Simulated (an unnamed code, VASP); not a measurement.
# V in VASP and in the unnamed code

```
V
1.0
     1.49839   -1.49839    1.49839
    -1.49839    1.49839    1.49839
    -2.99677   -2.99677    0.00000
V
2
Direct
  0.00000 0.00000 0.00000
  0.50000 0.50000 0.50000
```

Alike in both runs: task single point; functional PBE; k mesh 14 × 14 × 8; occupations gaussian, width 0.05 eV; collinear spin.

```csv
,VASP,unnamed code
version,VASP 6.6.1,unnamed code
potentials or method,"VASP PAW PBE potentials, release 64 (V_sv)","scalar-relativistic, plane waves, PAW"
plane-wave cutoff (eV),500,420
valence electrons in the cell,26,26
```

```csv
,VASP,unnamed code,unnamed code less VASP
gap on the k mesh at the Fermi level (eV),none,none,-
pressure (GPa),0.0,-0.1,-0.11
"traceless stress, the component that is largest in VASP (GPa)",-0.05,-0.04,+0.011
net moment per atom (μB),0.00,0.00,0.000
```

A gap of «none» marks a metal or a gap that the smearing closes. The functional is the same, so the differences come from potentials, cutoffs and numerics. The unnamed code's warnings: seeded moment not kept.

Run times:

- unnamed code: 22 s of wall time on 1 thread of an Arm Neoverse V1, started by `dft run input.yaml --threads 1 --pin off --max-ram 2560MiB --backend cpu --events-out ev --progress --plain --runs-dir out`.

Each time is that of a single run on a host shared with other jobs, which can slow it. A time includes anything else that the run computed. The unnamed code was a development build. These times show the scale of the cost.
